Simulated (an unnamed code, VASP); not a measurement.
Rh: VASP beside the unnamed code

```
Rh
1.0
     0.00000    1.92576    1.92576
     1.92576    0.00000    1.92576
     1.92576    1.92576    0.00000
Rh
1
Direct
  0.00000 0.00000 0.00000
```

Alike in both runs: task single point; functional LDA; k mesh 24 × 24 × 24; occupations fermi-dirac, width 0.05 eV; collinear spin.

|  | VASP | unnamed code |
| --- | --- | --- |
| version | VASP 6.6.1 | unnamed code |
| potentials or method | VASP PAW LDA potentials, release 64 (Rh_pv) | plane waves (420 eV) with PAW, scalar-relativistic |
| plane-wave cutoff (eV) | 520 | 420 |
| valence electrons in the cell | 15 | 17 |

|  | VASP | unnamed code | unnamed code less VASP |
| --- | --- | --- | --- |
| pressure (GPa) | -19.5 | -20.1 | -0.65 |
| net moment per atom (μB) | 0.00 | 0.00 | 0.000 |

The unnamed code warns that its potentials were made for another functional, while VASP's fit it. LDA's correlation is that of Perdew and Zunger in VASP and of Perdew and Wang (1992) in the unnamed code. VASP's potentials hold 15 valence electrons a cell and the unnamed code's 17, so a difference there can come from the potentials and not from the codes. The unnamed code's warnings: seeded moment not kept.
